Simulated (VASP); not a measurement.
# CoSi (P2_13) in VASP: notebook

Runs on CoSi. Level: PBE. Tasks: single point.

All numbers are computed with VASP 6.6.1; they aren't measurements. Logs are shortened: lines on timing, memory, paths and dates and some standing lists are left out, and cuts for length are marked.

## Step 1: The cell of the first run

Symmetry: P2_13, No. 198, cubic system. The conventional cell has a = 4.431 Å, b = 4.431 Å, c = 4.431 Å, α = 90.00°, β = 90.00°, γ = 90.00°. Co (site symmetry 3) has 7 Si at 2.36 to 2.39 Å and 6 Co at 2.74 Å within 3.1 Å. Within 3.1 Å of Si (site symmetry 3) lie 7 Co at 2.36 to 2.39 Å and 6 Si at 2.74 Å.

## Step 2: Single point, PBE (atoms displaced along a vibrational mode)

The input, INCAR:

```
ALGO = Fast
EDIFF = 1E-6
ENCUT = 520
GGA = PE
ISIF = 2
ISMEAR = 0
LASPH = T
LCHARG = F
LREAL = F
LWAVE = F
NBANDS = 36
NELM = 100
PREC = Accurate
SIGMA = 0.15
```

The input, KPOINTS:

```
k-points
0
Gamma
  10 10 10
```

The input, POSCAR:

```
CoSi
1.0
    4.4308490675      0.0000000000      0.0000000000
    0.0000000000      4.4308490675      0.0000000000
    0.0000000000      0.0000000000      4.4308490675
Co Si
4 4
Direct
    0.1528370562      0.1528370562      0.1528370562
    0.3471629438      0.8471629438      0.6528370562
    0.6528370562      0.3471629438      0.8471629438
    0.8471629438      0.6528370562      0.3471629438
    0.8438205509      0.8438205509      0.8438205509
    0.6561794491      0.1561794491      0.3438205509
    0.3438205509      0.6561794491      0.1561794491
    0.1561794491      0.3438205509      0.6561794491
```

Potentials or basis: VASP PAW PBE potentials, release 64 (Co, Si).

Launch:

```
$ cat potpaw_PBE.64/Co/POTCAR potpaw_PBE.64/Si/POTCAR > POTCAR
$ mpirun -np 1 vasp_std > vasp.out
```

OUTCAR:

```text
EDIFF = 1E-6
   ENCUT = 520
   GGA = PE
   ISIF = 2
   ISMEAR = 0
   LASPH = T
   LREAL = F
   NELM = 100
   PREC = Accurate

 ion  position               nearest neighbor table
   1  0.153  0.153  0.153-   6 2.36   7 2.36   8 2.36   5 2.37   7 2.39   8 2.39   6 2.39   3 2.74
                             4 2.74   2 2.74   2 2.74   4 2.74   3 2.74
   2  0.347  0.847  0.653-   5 2.36   7 2.36   8 2.36   6 2.37   7 2.39   8 2.39   5 2.39   1 2.74
                             1 2.74   3 2.74   3 2.74   4 2.74   4 2.74
   3  0.653  0.347  0.847-   5 2.36   6 2.36   8 2.36   7 2.37   8 2.39   6 2.39   5 2.39   1 2.74
                             4 2.74   2 2.74   2 2.74   4 2.74   1 2.74
   4  0.847  0.653  0.347-   5 2.36   6 2.36   7 2.36   8 2.37   6 2.39   5 2.39   7 2.39   1 2.74
                             3 2.74   2 2.74   1 2.74   2 2.74   3 2.74
   5  0.844  0.844  0.844-   2 2.36   3 2.36   4 2.36   1 2.37   3 2.39   4 2.39   2 2.39   6 2.74
                             7 2.74   8 2.74   6 2.74   8 2.74   7 2.74
   6  0.656  0.156  0.344-   1 2.36   3 2.36   4 2.36   2 2.37   3 2.39   4 2.39   1 2.39   8 2.74
                             5 2.74   5 2.74   7 2.74   7 2.74   8 2.74
   7  0.344  0.656  0.156-   1 2.36   2 2.36   4 2.36   3 2.37   4 2.39   2 2.39   1 2.39   8 2.74
                             5 2.74   8 2.74   6 2.74   6 2.74   5 2.74
   8  0.156  0.344  0.656-   1 2.36   2 2.36   3 2.36   4 2.37   2 2.39   1 2.39   3 2.39   7 2.74
                             5 2.74   7 2.74   5 2.74   6 2.74   6 2.74

  LATTYP: Found a simple cubic cell.
 ALAT       =     4.4308490675

  Lattice vectors:

 A1 = (   4.4308490675,   0.0000000000,   0.0000000000)
 A2 = (   0.0000000000,   4.4308490675,   0.0000000000)
 A3 = (   0.0000000000,   0.0000000000,   4.4308490675)

Analysis of symmetry for initial positions (statically):
=====================================================================
 Subroutine PRICEL returns:
 Original cell was already a primitive cell.

 Routine SETGRP: Setting up the symmetry group for a
 simple cubic supercell.

 Subroutine GETGRP returns: Found 12 space group operations
 (whereof  3 operations were pure point group operations)
 out of a pool of 48 trial point group operations.

The static configuration has the point symmetry C_3 .
 The point group associated with its full space group is T   .

Analysis of symmetry for dynamics (positions and initial velocities):
=====================================================================
 Subroutine PRICEL returns:
 Original cell was already a primitive cell.

 Routine SETGRP: Setting up the symmetry group for a
 simple cubic supercell.

 Subroutine GETGRP returns: Found 12 space group operations
 (whereof  3 operations were pure point group operations)
 out of a pool of 48 trial point group operations.

The dynamic configuration has the point symmetry C_3 .
 The point group associated with its full space group is T   .

 Subroutine INISYM returns: Found 12 space group operations
 (whereof  3 operations are pure point group operations),
 and found     1 'primitive' translations

----------------------------------------------------------------------------------------

                                     Primitive cell

  volume of cell :      86.9883

  direct lattice vectors                    reciprocal lattice vectors
     4.430849067  0.000000000  0.000000000     0.225690378  0.000000000  0.000000000
     0.000000000  4.430849067  0.000000000     0.000000000  0.225690378  0.000000000
     0.000000000  0.000000000  4.430849067     0.000000000  0.000000000  0.225690378

  length of vectors
     4.430849067  4.430849067  4.430849067     0.225690378  0.225690378  0.225690378

  position of ions in fractional coordinates (direct lattice)
     0.152837056  0.152837056  0.152837056
     0.347162944  0.847162944  0.652837056
     0.652837056  0.347162944  0.847162944
     0.847162944  0.652837056  0.347162944
     0.843820551  0.843820551  0.843820551
     0.656179449  0.156179449  0.343820551
     0.343820551  0.656179449  0.156179449
     0.156179449  0.343820551  0.656179449

  ion indices of the primitive-cell ions
   primitive index   ion index
                 1           1
                 2           2
                 3           3
                 4           4
                 5           5
                 6           6
                 7           7
                 8           8

----------------------------------------------------------------------------------------

 KPOINTS: k-points

Automatic generation of k-mesh.
 Grid dimensions read from file:
 generate k-points for:   10   10   10

 Generating k-lattice:

  Cartesian coordinates                     Fractional coordinates (reciprocal lattice)
     0.022569038  0.000000000  0.000000000     0.100000000  0.000000000  0.000000000
     0.000000000  0.022569038  0.000000000     0.000000000  0.100000000  0.000000000
     0.000000000  0.000000000  0.022569038     0.000000000  0.000000000  0.100000000

  Length of vectors
     0.022569038  0.022569038  0.022569038

  Shift w.r.t. Gamma in fractional coordinates (k-lattice)
     0.000000000  0.000000000  0.000000000

 Subroutine IBZKPT returns following result:
 ===========================================

 Found     76 irreducible k-points:

 Following reciprocal coordinates:
            Coordinates               Weight
  0.000000  0.000000  0.000000      1.000000
  0.100000  0.000000  0.000000      6.000000
  0.200000  0.000000  0.000000      6.000000
  0.300000  0.000000  0.000000      6.000000
  0.400000  0.000000  0.000000      6.000000
  0.500000  0.000000  0.000000      3.000000
[... 16 lines left out ...]
  0.300000  0.300000  0.000000     12.000000
  0.400000  0.300000  0.000000     12.000000
 [... further k-points ...]
   k-points           NKPTS =     76   k-points in BZ     NKDIM =     76   number of bands    NBANDS=     36
   number of dos      NEDOS =    301   number of ions     NIONS =      8
   total plane-waves  NPLWV =  46656
   dimension x,y,z NGX =    36 NGY =   36 NGZ =   36
   dimension x,y,z NGXF=    72 NGYF=   72 NGZF=   72
   ions per type =               4   4
   NGX,Y,Z   is equivalent  to a cutoff of  13.51, 13.51, 13.51 a.u.
   NGXF,Y,Z  is equivalent  to a cutoff of  27.01, 27.01, 27.01 a.u.
 SYSTEM =  unknown system
   PREC   = accura    normal or accurate (medium, high low for compatibility)
   ISTART =      0    job   : 0-new  1-cont  2-samecut
   ICHARG =      2    charge: 1-file 2-atom 10-const
   ISPIN  =      1    spin polarized calculation?
   LNONCOLLINEAR =      F non collinear calculations
   LSORBIT =      F    spin-orbit coupling
   LASPH  =      T    aspherical Exc in radial PAW
   ENCUT  =  520.0 eV  38.22 Ry    6.18 a.u.   8.24  8.24  8.24*2*pi/ulx,y,z
   NELM   =    100;   NELMIN=  2; NELMDL= -5     # of ELM steps
   EDIFF  = 0.1E-05   stopping-criterion for ELM
   LREAL  =      F    real-space projection
   EDIFFG = 0.1E-04   stopping-criterion for IOM
   NSW    =      0    number of steps for IOM
   IBRION =     -1    ionic relax: 0-MD 1-quasi-New 2-CG
   NFREE  =      0    steps in history (QN), initial steepest desc. (CG)
   ISIF   =      2    stress and relaxation
   ISYM   =      2    0-nonsym 1-usesym 2-fastsym
   POTIM  = 0.5000    time-step for ionic-motion
   TEBEG  =    0.0;   TEEND  =   0.0 temperature during run
   PSTRESS=    0.0 pullay stress
   NELECT =      52.0000    total number of electrons
   NUPDOWN=      -1.0000    fix difference up-down
   EMIN   =  10.00;   EMAX   =-10.00  energy-range for DOS
   EFERMI =   0.00;   METHOD = LEGACY
   ISMEAR =     0;   SIGMA  =   0.15  broadening in eV -4-tet -1-fermi 0-gaus
   EFERMI_NEDOS =   21; number of points for ismear=-14 and -15
   IALGO  =     68    algorithm
   IMIX   =      4    mixing-type and parameters
     AMIX     =   0.40;   BMIX     =  1.00
     AMIX_MAG =   1.60;   BMIX_MAG =  1.00
  volume/ion in A,a.u.               =      10.87        73.38
  Fermi-wavevector in a.u.,A,eV,Ry     =   1.379079  2.606080 25.876342  1.901858
  Thomas-Fermi vector in A             =   2.504081
   LORBIT       =      0    0 simple, 1 ext, 2 COOP (PROOUT), +10 PAW based schemes
   GGA     = PE    functional components
   LHFCALC =     F    Hartree Fock is set to
   AEXX    =    0.0000 exact exchange contribution
   IVDW    =     0    specifies the selected vdW correction
   LEPSILON=     F    determine dielectric tensor
   LRPA    =     F    only Hartree local field effects (RPA)
 non-spin polarized calculation
 RMM-DIIS sequential band-by-band and
 Gauss-broadening in eV      SIGMA  =   0.15
  energy-cutoff  :      520.00
  volume of cell :       86.99
 maximum number of plane-waves:      2367
 NGX is ok and might be reduce to    36

 number of electron      51.9999999 magnetization

 Free energy of the ion-electron system (eV)
  ---------------------------------------------------
  ext. energy  EPLUGINS =         0.00000000
  ---------------------------------------------------
  free energy    TOTEN  =       -54.69914248 eV

  energy without entropy =      -54.68233052  energy(sigma->0) =      -54.69073650

 E-fermi :  12.0890     XC(G=0): -12.8687

 val. band max:       12.0536123650   @ k =   0.0000   0.0000   0.0000
 cond. band min:      12.1016464783   @ k =   0.5000   0.4000   0.4000
 fundamental gap:      0.0480341134
 Fermi energy:        12.0889990951

 k-point     1 :       0.0000    0.0000    0.0000
  band No.  band energies     occupation
      1      -1.5676      2.00000
      2       3.9145      2.00000
      3       3.9145      2.00000
      4       3.9145      2.00000
      5       6.6058      2.00000
      6       6.6058      2.00000
[... 28 lines left out ...]
     35      15.6787      0.00000
     36      16.7700      0.00000
[... 866 lines left out ...]
      6       6.6337      2.00000
[... 28 lines left out ...]
     35      16.6293      0.00000
     36      18.0557      0.00000

 [... further k-points ...]

------------------------ aborting loop because EDIFF is reached ----------------------------------------

  FORCE on cell =-STRESS in cart. coord.  units (eV):
  Direction    XX          YY          ZZ          XY          YZ          ZX
  --------------------------------------------------------------------------------------
  -------------------------------------------------------------------------------------
  Total       -0.4734352     -0.4734352     -0.4734352      0.0000000      0.0000000      0.0000000
  in kB       -8.7198747     -8.7198747     -8.7198747      0.0000000      0.0000000      0.0000000
  external PRESSURE =      -8.7198747 kB  Pullay stress =       0.0000000 kB

 VOLUME and BASIS-vectors are now :
 -----------------------------------------------------------------------------
  energy-cutoff  :      520.00
  volume of cell :       86.99
      direct lattice vectors                 reciprocal lattice vectors
     4.430849067  0.000000000  0.000000000     0.225690378  0.000000000  0.000000000
     0.000000000  4.430849067  0.000000000     0.000000000  0.225690378  0.000000000
     0.000000000  0.000000000  4.430849067     0.000000000  0.000000000  0.225690378

 POSITION                                       TOTAL-FORCE (eV/Angst)
 -----------------------------------------------------------------------------------
      0.67720      0.67720      0.67720        -0.279730     -0.279730     -0.279730
      1.53823      3.75365      2.89262         0.279730      0.279730     -0.279730
      2.89262      1.53823      3.75365        -0.279730      0.279730      0.279730
      3.75365      2.89262      1.53823         0.279730     -0.279730      0.279730
      3.73884      3.73884      3.73884        -0.028441     -0.028441     -0.028441
      2.90743      0.69201      1.52342         0.028441      0.028441     -0.028441
      1.52342      2.90743      0.69201        -0.028441      0.028441      0.028441
      0.69201      1.52342      2.90743         0.028441     -0.028441      0.028441
 -----------------------------------------------------------------------------------
    total drift:                               -0.000000     -0.000000     -0.000000

  FREE ENERGIE OF THE ION-ELECTRON SYSTEM (eV)
  ---------------------------------------------------
  free  energy   TOTEN  =       -54.6991424809 eV

  energy  without entropy=      -54.6823305204  energy(sigma->0) =      -54.69073650
```

Run time: 7.2 min. Hardware: 1 thread of Oxide Virtual Turin-like, shared host; peak memory 0.3 GiB.

Results:

```
Free energy            : -54.6991 eV
Pressure               : -0.9 GPa
Largest force          : 0.485 eV/Å
Band gap on the k mesh : zero (bands 26 and 27 overlap by 0.22 eV)
```

Forces on the atoms (eV/Å):
```
Co  -0.280 -0.280 -0.280
Co   0.280  0.280 -0.280
Co  -0.280  0.280  0.280
Co   0.280 -0.280  0.280
Si  -0.028 -0.028 -0.028
Si   0.028  0.028 -0.028
Si  -0.028  0.028  0.028
Si   0.028 -0.028  0.028
```

Levels at points of the mesh, in eV from the Fermi level:
| k point | band 22 | band 23 | band 24 | band 25 | band 26 | band 27 | band 28 | band 29 | band 30 | band 31 |
| --- | --- | --- | --- | --- | --- | --- | --- | --- | --- | --- |
| (0.00, 0.00, 0.00) | -0.93 | -0.80 | -0.80 | -0.04 | -0.04 | -0.04 | 2.49 | 2.49 | 2.49 | 2.83 |
| (0.50, 0.00, 0.00) | -1.06 | -0.64 | -0.64 | -0.52 | -0.52 | 0.99 | 0.99 | 1.50 | 1.50 | 4.12 |
| (0.50, 0.50, 0.00) | -1.43 | -0.99 | -0.99 | -0.07 | -0.07 | 0.59 | 0.59 | 1.99 | 1.99 | 2.51 |
| (0.50, 0.50, 0.50) | -1.24 | -1.24 | -1.24 | -0.26 | -0.26 | -0.26 | -0.26 | 5.46 | 5.46 | 5.46 |

Caveat: the cell differs from its parent crystal (atoms displaced along a vibrational mode). Spin polarisation is off, so any magnetic state and its effect on volume and gap are missing.

## Step 3: Single point, PBE (atoms displaced along a vibrational mode)

The input, INCAR:

```
PREC = Accurate
ENCUT = 520
EDIFF = 1E-7
ISMEAR = 0
SIGMA = 0.15
LREAL = False
LASPH = True
NELM = 60
ALGO = Fast
ISIF = 2
LWAVE = False
LCHARG = False
GGA = PE
NBANDS = 36
```

The input, KPOINTS:

```
regular mesh
0
Gamma
  10 10 10
```

The input, POSCAR:

```
CoSi
1.0
    4.4308490675      0.0000000000      0.0000000000
    0.0000000000      4.4308490675      0.0000000000
    0.0000000000      0.0000000000      4.4308490675
Co Si
4 4
Direct
    0.1411098402      0.1411098402      0.1411098402
    0.3588901598      0.8588901598      0.6411098402
    0.6411098402      0.3588901598      0.8588901598
    0.8588901598      0.6411098402      0.3588901598
    0.8428292902      0.8428292902      0.8428292902
    0.6571707098      0.1571707098      0.3428292902
    0.3428292902      0.6571707098      0.1571707098
    0.1571707098      0.3428292902      0.6571707098
```

Potentials or basis: VASP PAW PBE potentials, release 64 (Co, Si).

Launch:

```
$ cat potpaw_PBE.64/Co/POTCAR potpaw_PBE.64/Si/POTCAR > POTCAR
$ mpirun -np 1 vasp_std > vasp.out
```

Wall time 8.9 min (1 thread of Oxide Virtual Turin-like, shared host); peak memory 0.3 GiB.

Results (log left out):

| Quantity | Value |
| --- | --- |
| Free energy | -54.7427 eV |
| Pressure | 0.5 GPa |
| Largest force | 0.223 eV/Å |
| Band gap on the k mesh | zero (bands 26 and 27 overlap by 0.21 eV) |

Forces on the atoms (eV/Å):
```
Co   0.129  0.129  0.129
Co  -0.129 -0.129  0.129
Co   0.129 -0.129 -0.129
Co  -0.129  0.129 -0.129
Si   0.001  0.001  0.001
Si  -0.001 -0.001  0.001
Si   0.001 -0.001 -0.001
Si  -0.001  0.001 -0.001
```

Levels at points of the mesh, in eV from the Fermi level:
| k point | band 24 | band 25 | band 26 | band 27 | band 28 | band 29 |
| --- | --- | --- | --- | --- | --- | --- |
| (0.00, 0.00, 0.00) | -0.82 | -0.05 | -0.05 | -0.05 | 2.44 | 2.44 |
| (0.50, 0.00, 0.00) | -0.71 | -0.52 | -0.52 | 0.95 | 0.95 | 1.43 |
| (0.50, 0.50, 0.00) | -1.06 | -0.07 | -0.07 | 0.53 | 0.53 | 1.96 |
| (0.50, 0.50, 0.50) | -1.27 | -0.26 | -0.26 | -0.26 | -0.26 | 5.33 |

Caveat: the cell differs from its parent crystal (atoms displaced along a vibrational mode). Spin polarisation is off, so any magnetic state and its effect on volume and gap are missing.

## Step 4: Single point, PBE (atoms displaced along a vibrational mode)

Changes to INCAR since step 3:

```diff
@@ -2,3 +2,3 @@
 ENCUT = 520
-EDIFF = 1E-7
+EDIFF = 1E-6
 ISMEAR = 0
```

The input, KPOINTS:

```
Automatic mesh
0
Gamma
  10 10 10
```

The input, POSCAR:

```
CoSi
1.0
    4.4308490675      0.0000000000      0.0000000000
    0.0000000000      4.4308490675      0.0000000000
    0.0000000000      0.0000000000      4.4308490675
Co Si
4 4
Direct
    0.1587006642      0.1587006642      0.1587006642
    0.3412993358      0.8412993358      0.6587006642
    0.6587006642      0.3412993358      0.8412993358
    0.8412993358      0.6587006642      0.3412993358
    0.8443161812      0.8443161812      0.8443161812
    0.6556838188      0.1556838188      0.3443161812
    0.3443161812      0.6556838188      0.1556838188
    0.1556838188      0.3443161812      0.6556838188
```

Launch:

```
$ cat potpaw_PBE.64/Co/POTCAR potpaw_PBE.64/Si/POTCAR > POTCAR
$ mpirun -np 1 vasp_std > vasp.out
```

Wall time 6.7 min (1 thread of Oxide Virtual Turin-like, shared host); peak memory 0.29 GiB.

The run converged. Its results:

```yaml
Free_energy: -54.5735 eV
Pressure: -0.3 GPa
Largest_force: 0.906 eV/Å
Band_gap_on_the_k_mesh: zero (bands 26 and 27 overlap by 0.23 eV)
```

Forces in eV/Å, atoms in the order of the input:
```
Co  -0.523 -0.523 -0.523
Co   0.523  0.523 -0.523
Co  -0.523  0.523  0.523
Co   0.523 -0.523  0.523
Si  -0.074 -0.074 -0.074
Si   0.074  0.074 -0.074
Si  -0.074  0.074  0.074
Si   0.074 -0.074  0.074
```

Levels at points of the mesh, in eV from the Fermi level:
```tsv
k point	band 23	band 24	band 25	band 26	band 27	band 28	band 29	band 30
(0.00, 0.00, 0.00)	-0.80	-0.80	-0.03	-0.03	-0.03	2.52	2.52	2.52
(0.50, 0.00, 0.00)	-0.62	-0.62	-0.50	-0.50	1.02	1.02	1.55	1.55
(0.50, 0.50, 0.00)	-0.94	-0.94	-0.06	-0.06	0.62	0.62	2.03	2.03
(0.50, 0.50, 0.50)	-1.23	-1.23	-0.26	-0.26	-0.26	-0.26	5.55	5.55
```

Caveat: the cell differs from its parent crystal (atoms displaced along a vibrational mode).

## Step 5: Overview

| cell | further INCAR settings | gap on the mesh (eV) | pressure (GPa) | largest force (eV/Å) |
| --- | --- | --- | --- | --- |
| as given, atomic positions A | ALGO = Fast; EDIFF = 1e-06; NBANDS = 36 | none | -0.9 | 0.48 |
| as given, atomic positions B | ALGO = Fast; EDIFF = 1e-07; NBANDS = 36 | none | 0.5 | 0.22 |
| as given, atomic positions C | ALGO = Fast; EDIFF = 1e-06; NBANDS = 36 | none | -0.3 | 0.91 |

Alike in all rows: task single point; level PBE; potentials or basis VASP PAW PBE potentials, release 64 (Co, Si); no spin polarisation; k mesh 10 × 10 × 10; cutoff (eV) 520; smearing gaussian 0.15 eV.

Total energies depend on the potentials used, so only differences within one code and one set of settings carry meaning.

The gap in the log of VASP goes by the Fermi energy; the results here count the filled bands.